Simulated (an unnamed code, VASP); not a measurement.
## Two plane-wave programs on BeAs3

File INCAR:

```
ALGO     = Normal         # electronic algorithm
EDIFF    = 1E-6           # SCF threshold, eV
EDIFFG   = -0.01          # ionic threshold
ENCUT    = 600            # plane-wave cutoff, eV
GGA      = PE             # functional
IBRION   = 2              # ionic algorithm
ISIF     = 3              # what is computed and relaxed
ISMEAR   = 0              # smearing method
LASPH    = T              # aspherical terms in the spheres
LCHARG   = F              # write CHGCAR
LREAL    = F              # projectors in reciprocal space
LWAVE    = F              # write WAVECAR
NELM     = 80             # most SCF steps
NSW      = 100            # ionic steps
PREC     = Accurate       # precision mode
SIGMA    = 0.1            # smearing width, eV
```

File KPOINTS:

```
k-points
0
Gamma
  6 6 10
```

Contents of POSCAR:

```
BeAs3
1.0
    8.1165786137      0.0000000000      0.0000000000
   -4.0582893069      7.0291632713      0.0000000000
    0.0000000000      0.0000000000      3.6263489910
Be As
2 6
Direct
    0.3333333333      0.6666666667      0.2500000000
    0.6666666667      0.3333333333      0.7500000000
    0.7705267431      0.5410534861      0.2500000000
    0.2294732569      0.7705267431      0.7500000000
    0.4589465139      0.2294732569      0.2500000000
    0.2294732569      0.4589465139      0.7500000000
    0.7705267431      0.2294732569      0.2500000000
    0.5410534861      0.7705267431      0.7500000000
```

Input for the unnamed code:

```yaml
crystal:
  lattice:
    - [8.1165786137, 0.0, 0.0]
    - [-4.0582893069, 7.0291632713, 0.0]
    - [0.0, 0.0, 3.626348991]
  atoms:
    - { symbol: Be, position: [0.3333333333, 0.6666666667, 0.25] }
    - { symbol: Be, position: [0.6666666667, 0.3333333333, 0.75] }
    - { symbol: As, position: [0.7705267431, 0.5410534861, 0.25] }
    - { symbol: As, position: [0.2294732569, 0.7705267431, 0.75] }
    - { symbol: As, position: [0.4589465139, 0.2294732569, 0.25] }
    - { symbol: As, position: [0.2294732569, 0.4589465139, 0.75] }
    - { symbol: As, position: [0.7705267431, 0.2294732569, 0.25] }
    - { symbol: As, position: [0.5410534861, 0.7705267431, 0.75] }
basis:
  ecutwfc: 420
kpoints:
  mp_grid: { grid: [6, 6, 10] }
hamiltonian:
  xc: pbe
scf:
  occupations: { method: gaussian, width: 0.1 }
output:
  forces: true
  stress: true
  eigenvalues: true
relax:
  adjacent_minimum: "off"
  f_tol: 0.01
  max_steps: 80
  cell: { stress_tol: 0.05 }
```

Alike in both runs: task relaxation of cell and atoms; functional PBE; k mesh 6 × 6 × 10; occupations gaussian, width 0.1 eV; no spin polarisation.

```csv
,VASP,unnamed code
version,VASP 6.6.1,unnamed code
potentials or method,"VASP PAW PBE potentials, release 64 (Be, As)","scalar-relativistic, plane waves, PAW"
plane-wave cutoff (eV),600,420
valence electrons in the cell,34,94
```

The unnamed code gave:

| Item | Value |
| --- | --- |
| gap on the k mesh at the Fermi level, each at its own relaxed structure (eV) | none |
| relaxed volume (Å³/atom) | 26.21 |
| relaxed length of the cell vector where the two differ most in proportion (Å) | 8.210 |

Question: What did VASP give for the same quantities?

Answer: gap on the k mesh at the Fermi level, each at its own relaxed structure (eV): none; relaxed volume (Å³/atom): 26.36; relaxed length of the cell vector where the two differ most in proportion (Å): 8.234.

A gap of «none» marks a metal or a gap that the smearing closes. VASP's potentials hold 34 valence electrons a cell and the unnamed code's 94, so a difference there can come from the potentials and not from the codes.

Time and hardware:

- unnamed code: 115 s of wall time on 1 thread of an Arm Neoverse V2, started by `dft run input.yaml --threads 1 --pin off --max-ram 2560MiB --backend cpu --events-out ev --progress --plain --runs-dir out`.

Each time is that of a single run on a shared host, so it is rough. The unnamed code's time covers its whole relaxation, of 4 steps. The unnamed code was a development build. These times show the scale of the cost.
